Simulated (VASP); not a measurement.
Write the native input for VASP 6.6.1 that does the following.

| Item | Value |
| --- | --- |
| Task | single point |
| Functional | PBE |
| Dispersion | D3(BJ) |
| Potentials or basis | VASP PAW PBE potentials, release 64 (P, As) |
| Cutoff | 400 eV |
| k mesh | 9 × 9 × 1 |
| Occupations | gaussian, width 0.02 eV |
| Spin | no spin polarisation |
| Dipole correction | yes |
| Further INCAR settings | ALGO = Normal; EDIFF = 1e-06; NBANDS = 12; NELMDL = -8 |

The structure of AsP lies in POSCAR:

```
AsP
1.0
    3.1690000000      0.0000000000      0.0000000000
   -1.5845000000      2.7444345046      0.0000000000
    0.0000000000      0.0000000000     28.0000000000
P As
1 1
Direct
    0.3333333333      0.6666666667      0.5253214286
    0.6666666667      0.3333333333      0.4746785714
```

These files were run (other wordings do the same):

INCAR

```
SYSTEM = AsP
  PREC = Accurate
  ENCUT = 400
  EDIFF = 1E-6
  ISMEAR = 0
  SIGMA = 0.02
  LREAL = .FALSE.
  LASPH = .TRUE.
  NELM = 120
  ALGO = Normal
  ISIF = 2
  LWAVE = .FALSE.
  LCHARG = .FALSE.
  LDIPOL = .TRUE.
  IDIPOL = 3
  DIPOL = 0.5 0.5 0.500
  GGA = PE
  IVDW = 12
  NBANDS = 12
  GGA_COMPAT = .FALSE.
  NELMDL = -8
```

KPOINTS

```
regular mesh
0
G
  9 9 1
  0 0 0
```

Potentials or basis: VASP PAW PBE potentials, release 64 (P, As).

The run is started by

```sh
$ cat potpaw_PBE.64/P/POTCAR potpaw_PBE.64/As/POTCAR > POTCAR
$ mpirun -np 1 vasp_std > vasp.out
```

Results of the run:

```json
{"Largest force": "0.392 eV/Å", "Band gap on the k mesh": "0.04 eV (least direct gap 2.65 eV)", "Dispersion energy per atom": "-0.246 eV"}
```

It took 110 s on 1 thread of Intel Xeon 8259CL, on a shared host, peak memory 0.31 GiB.
